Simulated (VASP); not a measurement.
# Ba (Fm-3m) in VASP: notebook

The runs below take Ba through single point, with r2SCAN.

All numbers are computed with VASP 6.6.1; they aren't measurements. Logs are shortened: lines on timing, memory, paths and dates and some standing lists are left out, and cuts for length are marked.

### 1 The cell of the first run

It takes space group Fm-3m (No. 225, cubic). Conventional cell: a = 4.719 Å, b = 4.719 Å, c = 4.719 Å, α = 90.00°, β = 90.00°, γ = 90.00°. Ba (site symmetry m-3m) has 12 Ba at 3.34 Å within 4.4 Å.

This isn't the form of Ba at room conditions, which is bcc.

### 2 Single point, r2SCAN

Input file POSCAR:

```
Ba
1.0
    0.0000000000      2.3593771913      2.3593771913
    2.3593771913      0.0000000000      2.3593771913
    2.3593771913      2.3593771913      0.0000000000
Ba
1
Direct
    0.0000000000      0.0000000000      0.0000000000
```

Input file INCAR.step1:

```
SYSTEM = Ba
ALGO = Normal
EDIFF = 1E-4
ENCUT = 520
GGA = PE
ISMEAR = -1
LASPH = .TRUE.
LCHARG = .FALSE.
LREAL = .FALSE.
LWAVE = .TRUE.
NBANDS = 11
NELM = 80
PREC = Accurate
SIGMA = 0.1
```

Input file INCAR.step2:

```
SYSTEM = Ba
ALGO = Normal
EDIFF = 1E-6
ENCUT = 520
ISIF = 2
ISMEAR = -1
ISTART = 1
LASPH = .TRUE.
LCHARG = .TRUE.
LELF = .TRUE.
LMIXTAU = .TRUE.
LREAL = .FALSE.
LVHAR = .TRUE.
LWAVE = .FALSE.
METAGGA = R2SCAN
NBANDS = 11
NELM = 80
PREC = Accurate
SIGMA = 0.1
```

Input file KPOINTS:

```
k-points
0
G
  7 7 7
  0 0 0
```

Potentials or basis: VASP PAW PBE potentials, release 64 (Ba_sv).

Launch:

```bash
$ cat potpaw_PBE.64/Ba_sv/POTCAR > POTCAR
$ cp INCAR.step1 INCAR
$ mpirun -np 1 vasp_std > vasp.out
$ cp INCAR.step2 INCAR
$ mpirun -np 1 vasp_std > vasp.out
```

OUTCAR:

```text
SYSTEM = Ba
   EDIFF = 1E-6
   ENCUT = 520
   ISIF = 2
   ISMEAR = -1
   ISTART = 1
   LASPH = .TRUE.
   LREAL = .FALSE.
   METAGGA = R2SCAN
   NELM = 80
   PREC = Accurate

 ion  position               nearest neighbor table
   1  0.000  0.000  0.000-

  LATTYP: Found a face centered cubic cell.
 ALAT       =     4.7187543826

  Lattice vectors:

 A1 = (   0.0000000000,   2.3593771913,   2.3593771913)
 A2 = (   2.3593771913,   0.0000000000,   2.3593771913)
 A3 = (   2.3593771913,   2.3593771913,   0.0000000000)

Analysis of symmetry for initial positions (statically):
=====================================================================
 Subroutine PRICEL returns:
 Original cell was already a primitive cell.

 Routine SETGRP: Setting up the symmetry group for a
 face centered cubic supercell.

 Subroutine GETGRP returns: Found 48 space group operations
 (whereof 48 operations were pure point group operations)
 out of a pool of 48 trial point group operations.

The static configuration has the point symmetry O_h .

Analysis of symmetry for dynamics (positions and initial velocities):
=====================================================================
 Subroutine PRICEL returns:
 Original cell was already a primitive cell.

 Routine SETGRP: Setting up the symmetry group for a
 face centered cubic supercell.

 Subroutine GETGRP returns: Found 48 space group operations
 (whereof 48 operations were pure point group operations)
 out of a pool of 48 trial point group operations.

The dynamic configuration has the point symmetry O_h .

 Subroutine INISYM returns: Found 48 space group operations
 (whereof 48 operations are pure point group operations),
 and found     1 'primitive' translations

----------------------------------------------------------------------------------------

                                     Primitive cell

  volume of cell :      26.2677

  direct lattice vectors                    reciprocal lattice vectors
     0.000000000  2.359377191  2.359377191    -0.211920333  0.211920333  0.211920333
     2.359377191  0.000000000  2.359377191     0.211920333 -0.211920333  0.211920333
     2.359377191  2.359377191  0.000000000     0.211920333  0.211920333 -0.211920333

  length of vectors
     3.336663223  3.336663223  3.336663223     0.367056784  0.367056784  0.367056784

  position of ions in fractional coordinates (direct lattice)
     0.000000000  0.000000000  0.000000000

  ion indices of the primitive-cell ions
   primitive index   ion index
                 1           1

----------------------------------------------------------------------------------------

 KPOINTS: k-points

Automatic generation of k-mesh.
 Grid dimensions read from file:
 generate k-points for:    7    7    7

 Generating k-lattice:

  Cartesian coordinates                     Fractional coordinates (reciprocal lattice)
    -0.030274333  0.030274333  0.030274333     0.142857143  0.000000000  0.000000000
     0.030274333 -0.030274333  0.030274333     0.000000000  0.142857143  0.000000000
     0.030274333  0.030274333 -0.030274333     0.000000000  0.000000000  0.142857143

  Length of vectors
     0.052436683  0.052436683  0.052436683

  Shift w.r.t. Gamma in fractional coordinates (k-lattice)
     0.000000000  0.000000000  0.000000000

 Subroutine IBZKPT returns following result:
 ===========================================

 Found     20 irreducible k-points:

 Following reciprocal coordinates:
            Coordinates               Weight
  0.000000  0.000000  0.000000      1.000000
  0.142857  0.000000  0.000000      8.000000
  0.285714  0.000000  0.000000      8.000000
  0.428571  0.000000  0.000000      8.000000
  0.142857  0.142857  0.000000      6.000000
  0.285714  0.142857  0.000000     24.000000
[... 12 lines left out ...]
 -0.428571  0.428571  0.142857     24.000000
 -0.285714  0.428571  0.142857     24.000000
   k-points           NKPTS =     20   k-points in BZ     NKDIM =     20   number of bands    NBANDS=     11
   number of dos      NEDOS =    301   number of ions     NIONS =      1
   total plane-waves  NPLWV =  21952
   dimension x,y,z NGX =    28 NGY =   28 NGZ =   28
   dimension x,y,z NGXF=    56 NGYF=   56 NGZF=   56
   ions per type =               1
   NGX,Y,Z   is equivalent  to a cutoff of  13.95, 13.95, 13.95 a.u.
   NGXF,Y,Z  is equivalent  to a cutoff of  27.90, 27.90, 27.90 a.u.
 SYSTEM =  Ba
   PREC   = accura    normal or accurate (medium, high low for compatibility)
   ISTART =      1    job   : 0-new  1-cont  2-samecut
   ICHARG =      0    charge: 1-file 2-atom 10-const
   ISPIN  =      1    spin polarized calculation?
   LNONCOLLINEAR =      F non collinear calculations
   LSORBIT =      F    spin-orbit coupling
   LASPH  =      T    aspherical Exc in radial PAW
   ENCUT  =  520.0 eV  38.22 Ry    6.18 a.u.   6.20  6.20  6.20*2*pi/ulx,y,z
   NELM   =     80;   NELMIN=  2; NELMDL=  0     # of ELM steps
   EDIFF  = 0.1E-05   stopping-criterion for ELM
   LREAL  =      F    real-space projection
   EDIFFG = 0.1E-04   stopping-criterion for IOM
   NSW    =      0    number of steps for IOM
   IBRION =     -1    ionic relax: 0-MD 1-quasi-New 2-CG
   NFREE  =      0    steps in history (QN), initial steepest desc. (CG)
   ISIF   =      2    stress and relaxation
   ISYM   =      2    0-nonsym 1-usesym 2-fastsym
   POTIM  = 0.5000    time-step for ionic-motion
   TEBEG  =    0.0;   TEEND  =   0.0 temperature during run
   PSTRESS=    0.0 pullay stress
   NELECT =      10.0000    total number of electrons
   NUPDOWN=      -1.0000    fix difference up-down
   EMIN   =  10.00;   EMAX   =-10.00  energy-range for DOS
   EFERMI =   0.00;   METHOD = LEGACY
   ISMEAR =    -1;   SIGMA  =   0.10  broadening in eV -4-tet -1-fermi 0-gaus
   EFERMI_NEDOS =   21; number of points for ismear=-14 and -15
   IALGO  =     38    algorithm
   IMIX   =      4    mixing-type and parameters
     AMIX     =   0.40;   BMIX     =  1.00
     AMIX_MAG =   1.60;   BMIX_MAG =  1.00
  volume/ion in A,a.u.               =      26.27       177.26
  Fermi-wavevector in a.u.,A,eV,Ry     =   1.186499  2.242158 19.154015  1.407780
  Thomas-Fermi vector in A             =   2.322671
   LORBIT       =      0    0 simple, 1 ext, 2 COOP (PROOUT), +10 PAW based schemes
   METAGGA = R2SCAN    functional components
   LHFCALC =     F    Hartree Fock is set to
   AEXX    =    0.0000 exact exchange contribution
   IVDW    =     0    specifies the selected vdW correction
   LEPSILON=     F    determine dielectric tensor
   LRPA    =     F    only Hartree local field effects (RPA)
 non-spin polarized calculation
  energy-cutoff  :      520.00
  volume of cell :       26.27
 maximum number of plane-waves:       725
 NGX is ok and might be reduce to    28

 number of electron      10.0000000 magnetization

 Free energy of the ion-electron system (eV)
  ---------------------------------------------------
  ext. energy  EPLUGINS =         0.00000000
  ---------------------------------------------------
  free energy    TOTEN  =       -24.77408322 eV

  energy without entropy =      -24.73531473  energy(sigma->0) =      -24.75469897

 E-fermi :   6.3959     XC(G=0): -11.5181

 val. band max:        6.3003565364   @ k =   0.2857   0.1429   0.0000
 cond. band min:       6.5166222475   @ k =  -0.2857   0.1429   0.0000
 fundamental gap:      0.2162657111
 Fermi energy:         6.3959492118

 k-point     1 :       0.0000    0.0000    0.0000
  band No.  band energies     occupation
      1     -23.9614      2.00000
      2      -5.8990      2.00000
      3      -5.8990      2.00000
      4      -5.8990      2.00000
      5       5.3455      1.99995
      6       8.7944      0.00000
      7       8.7944      0.00000
      8       8.7944      0.00000
      9      12.9447      0.00000
     10      12.9447      0.00000
     11      14.5490      0.00000

 k-point     2 :       0.1429    0.0000    0.0000
  band No.  band energies     occupation
      1     -23.7766      2.00000
      2      -7.0004      2.00000
      3      -6.0214      2.00000
      4      -6.0214      2.00000
      5       6.1827      1.78810
      6       8.3604      0.00000
      7       9.2081      0.00000
      8       9.2081      0.00000
      9      12.2294      0.00000
     10      12.2294      0.00000
     11      16.2120      0.00000

 k-point     3 :       0.2857    0.0000    0.0000
  band No.  band energies     occupation
      1     -23.3219      2.00000
      2      -9.0307      2.00000
      3      -6.2773      2.00000
      4      -6.2773      2.00000
      5       5.7136      1.99783
      6       9.0546      0.00000
      7       9.0546      0.00000
      8      10.4718      0.00000
      9      13.0173      0.00000
     10      13.0173      0.00000
     11      15.1192      0.00000

 k-point     4 :       0.4286    0.0000    0.0000
  band No.  band energies     occupation
      1     -22.9062      2.00000
      2     -10.4423      2.00000
      3      -6.4662      2.00000
      4      -6.4662      2.00000
      5       5.0796      2.00000
      6       8.4085      0.00000
      7       8.4085      0.00000
      8      12.2172      0.00000
      9      15.6484      0.00000
     10      15.6784      0.00000
     11      15.6784      0.00000
[... 183 lines left out ...]
 k-point    18 :      -0.4286    0.2857    0.1429
  band No.  band energies     occupation
      1     -22.6576      2.00000
      2      -9.8495      2.00000
      3      -8.1851      2.00000
      4      -7.0727      2.00000
      5       6.2226      1.69965
      6       7.1776      0.00081
      7       9.4719      0.00000
      8      11.3813      0.00000
      9      14.7693      0.00000
     10      18.3978      0.00000
     11      19.8754      0.00000

 k-point    19 :      -0.4286    0.4286    0.1429
  band No.  band energies     occupation
      1     -22.5241      2.00000
      2      -9.8029      2.00000
      3      -8.1959      2.00000
      4      -7.6635      2.00000
      5       4.8222      2.00000
      6       5.8621      1.99044
      7      11.0495      0.00000
      8      13.6363      0.00000
      9      16.2567      0.00000
     10      19.7761      0.00000
     11      21.2878      0.00000

 k-point    20 :      -0.2857    0.4286    0.1429
  band No.  band energies     occupation
      1     -22.4808      2.00000
      2      -9.3272      2.00000
      3      -9.1114      2.00000
      4      -7.5906      2.00000
      5       5.4692      1.99981
      6       7.8544      0.00000
      7       9.6518      0.00000
      8      11.3548      0.00000
      9      16.2583      0.00000
     10      18.5428      0.00000
     11      22.2969      0.00000

------------------------ aborting loop because EDIFF is reached ----------------------------------------

  FORCE on cell =-STRESS in cart. coord.  units (eV):
  Direction    XX          YY          ZZ          XY          YZ          ZX
  --------------------------------------------------------------------------------------
  -------------------------------------------------------------------------------------
  Total        4.1734589      4.1734589      4.1734589     -0.0000000      0.0000000     -0.0000000
  in kB      254.5567381    254.5567381    254.5567381     -0.0000000      0.0000000     -0.0000000
  external PRESSURE =     254.5567381 kB  Pullay stress =       0.0000000 kB

 VOLUME and BASIS-vectors are now :
 -----------------------------------------------------------------------------
  energy-cutoff  :      520.00
  volume of cell :       26.27
      direct lattice vectors                 reciprocal lattice vectors
     0.000000000  2.359377191  2.359377191    -0.211920333  0.211920333  0.211920333
     2.359377191  0.000000000  2.359377191     0.211920333 -0.211920333  0.211920333
     2.359377191  2.359377191  0.000000000     0.211920333  0.211920333 -0.211920333

 POSITION                                       TOTAL-FORCE (eV/Angst)
 -----------------------------------------------------------------------------------
      0.00000      0.00000      0.00000         0.000000      0.000000      0.000000
 -----------------------------------------------------------------------------------
    total drift:                                0.000000      0.000000      0.000000

  FREE ENERGIE OF THE ION-ELECTRON SYSTEM (eV)
  ---------------------------------------------------
  free  energy   TOTEN  =       -24.7740832193 eV

  energy  without entropy=      -24.7353147281  energy(sigma->0) =      -24.75469897
```

It took 33 s on 1 thread of Intel Xeon Platinum 8259CL at 2.50GHz (Skylake/Cascade Lake), shared host; peak memory 0.16 GiB.

Results:

```yaml
Free_energy: -24.7741 eV
Pressure: 25.5 GPa
Band_gap_on_the_k_mesh: zero (bands 5 and 6 overlap by 3.01 eV)
```

Caveat: the cell stands under pressure; the PAW data sets were made with another functional, which shifts forces and pressure a little; spin-orbit coupling is left out, which moves the levels of the heavy elements.

### 3 Single point, r2SCAN

This run uses another cell than the first one, of 34.54 Å³/atom.

Input file POSCAR:

```
Ba
1.0
    0.0000000000      2.5847582874      2.5847582874
    2.5847582874      0.0000000000      2.5847582874
    2.5847582874      2.5847582874      0.0000000000
Ba
1
Direct
    0.0000000000      0.0000000000      0.0000000000
```

Input file INCAR.step1:

```
  ALGO = Normal
  EDIFF = 1E-4
  ENCUT = 520
  GGA = PE
  ISMEAR = -1
  LASPH = True
  LCHARG = False
  LREAL = False
  LWAVE = True
  NBANDS = 11
  NELM = 100
  PREC = Accurate
  SIGMA = 0.1
```

Input file INCAR.step2:

```
  ALGO = Normal
  EDIFF = 1E-7
  ENCUT = 520
  ISIF = 2
  ISMEAR = -1
  ISTART = 1
  LASPH = True
  LCHARG = False
  LMIXTAU = True
  LREAL = False
  LWAVE = False
  METAGGA = R2SCAN
  NBANDS = 11
  NELM = 100
  PREC = Accurate
  SIGMA = 0.1
```

Input file KPOINTS:

```
k-points
0
Gamma
  7 7 7
```

Potentials or basis: VASP PAW PBE potentials, release 64 (Ba_sv).

Launch:

```bash
$ cat potpaw_PBE.64/Ba_sv/POTCAR > POTCAR
$ cp INCAR.step1 INCAR
$ mpirun -np 1 vasp_std > vasp.out
$ cp INCAR.step2 INCAR
$ mpirun -np 1 vasp_std > vasp.out
```

OUTCAR:

```text
EDIFF = 1E-7
   ENCUT = 520
   ISIF = 2
   ISMEAR = -1
   ISTART = 1
   LASPH = True
   LREAL = False
   METAGGA = R2SCAN
   NELM = 100
   PREC = Accurate

 ion  position               nearest neighbor table
   1  0.000  0.000  0.000-

  LATTYP: Found a face centered cubic cell.
 ALAT       =     5.1695165748

  Lattice vectors:

 A1 = (   0.0000000000,   2.5847582874,   2.5847582874)
 A2 = (   2.5847582874,   0.0000000000,   2.5847582874)
 A3 = (   2.5847582874,   2.5847582874,   0.0000000000)

Analysis of symmetry for initial positions (statically):
=====================================================================
 Subroutine PRICEL returns:
 Original cell was already a primitive cell.

 Routine SETGRP: Setting up the symmetry group for a
 face centered cubic supercell.

 Subroutine GETGRP returns: Found 48 space group operations
 (whereof 48 operations were pure point group operations)
 out of a pool of 48 trial point group operations.

The static configuration has the point symmetry O_h .
[... 157 lines left out ...]
 fundamental gap:      0.1916924739
 Fermi energy:         4.4975100885

 k-point     1 :       0.0000    0.0000    0.0000
  band No.  band energies     occupation
      1     -25.1059      2.00000
      2      -8.5655      2.00000
      3      -8.5655      2.00000
      4      -8.5655      2.00000
      5       2.2028      2.00000
      6       6.9198      0.00000
      7       6.9198      0.00000
      8       6.9198      0.00000
      9      10.0390      0.00000
     10      10.0390      0.00000
     11      12.1303      0.00000
[... 253 lines left out ...]
 k-point    20 :      -0.2857    0.4286    0.1429
  band No.  band energies     occupation
      1     -24.4949      2.00000
      2     -10.3780      2.00000
      3     -10.2458      2.00000
      4      -9.4173      2.00000
      5       3.9577      1.99099
      6       5.5268      0.00007
      7       6.8467      0.00000
      8       8.6920      0.00000
      9      12.3770      0.00000
     10      14.0290      0.00000
     11      16.7037      0.00000

------------------------ aborting loop because EDIFF is reached ----------------------------------------

  FORCE on cell =-STRESS in cart. coord.  units (eV):
  Direction    XX          YY          ZZ          XY          YZ          ZX
  --------------------------------------------------------------------------------------
  -------------------------------------------------------------------------------------
  Total        2.4539453      2.4539453      2.4539453     -0.0000000     -0.0000000      0.0000000
  in kB      113.8375786    113.8375786    113.8375786     -0.0000000     -0.0000000      0.0000000
  external PRESSURE =     113.8375786 kB  Pullay stress =       0.0000000 kB

 VOLUME and BASIS-vectors are now :
 -----------------------------------------------------------------------------
  energy-cutoff  :      520.00
  volume of cell :       34.54
      direct lattice vectors                 reciprocal lattice vectors
     0.000000000  2.584758287  2.584758287    -0.193441686  0.193441686  0.193441686
     2.584758287  0.000000000  2.584758287     0.193441686 -0.193441686  0.193441686
     2.584758287  2.584758287  0.000000000     0.193441686  0.193441686 -0.193441686

 POSITION                                       TOTAL-FORCE (eV/Angst)
 -----------------------------------------------------------------------------------
      0.00000      0.00000      0.00000         0.000000      0.000000      0.000000
 -----------------------------------------------------------------------------------
    total drift:                                0.000000     -0.000000     -0.000000

  FREE ENERGIE OF THE ION-ELECTRON SYSTEM (eV)
  ---------------------------------------------------
  free  energy   TOTEN  =       -25.6461838282 eV

  energy  without entropy=      -25.5974502744  energy(sigma->0) =      -25.62181705
```

OUTCAR.step1:

```text
EDIFF = 1E-4
   ENCUT = 520
   GGA = PE
   ISMEAR = -1
   LASPH = True
[... 487 lines left out ...]

 POSITION                                       TOTAL-FORCE (eV/Angst)
 -----------------------------------------------------------------------------------
      0.00000      0.00000      0.00000         0.000000     -0.000000      0.000000
 -----------------------------------------------------------------------------------
    total drift:                                0.000000      0.000000      0.000000

  FREE ENERGIE OF THE ION-ELECTRON SYSTEM (eV)
  ---------------------------------------------------
  free  energy   TOTEN  =        -1.1872231480 eV

  energy  without entropy=       -1.1414358496  energy(sigma->0) =       -1.16432950
```

Run time: 42 s. Hardware: 1 thread of Intel Xeon Platinum 8259CL at 2.50GHz (Skylake/Cascade Lake), shared host; peak memory 0.16 GiB.

Results:

```yaml
Free_energy: -25.6462 eV
Pressure: 11.4 GPa
Band_gap_on_the_k_mesh: zero (bands 5 and 6 overlap by 1.25 eV)
```

Levels at points of the mesh, in eV from the Fermi level:
```tsv
k point	band 1	band 2	band 3	band 4	band 5	band 6	band 7	band 8	band 9	band 10
(0.00, 0.00, 0.00)	-29.60	-13.06	-13.06	-13.06	-2.29	2.42	2.42	2.42	5.54	5.54
```

Caveat: the cell stands under pressure; the PAW data sets were made with another functional, which shifts forces and pressure a little; spin-orbit coupling is left out, which moves the levels of the heavy elements.

The gap in the log of VASP goes by the Fermi energy; the results here count the filled bands.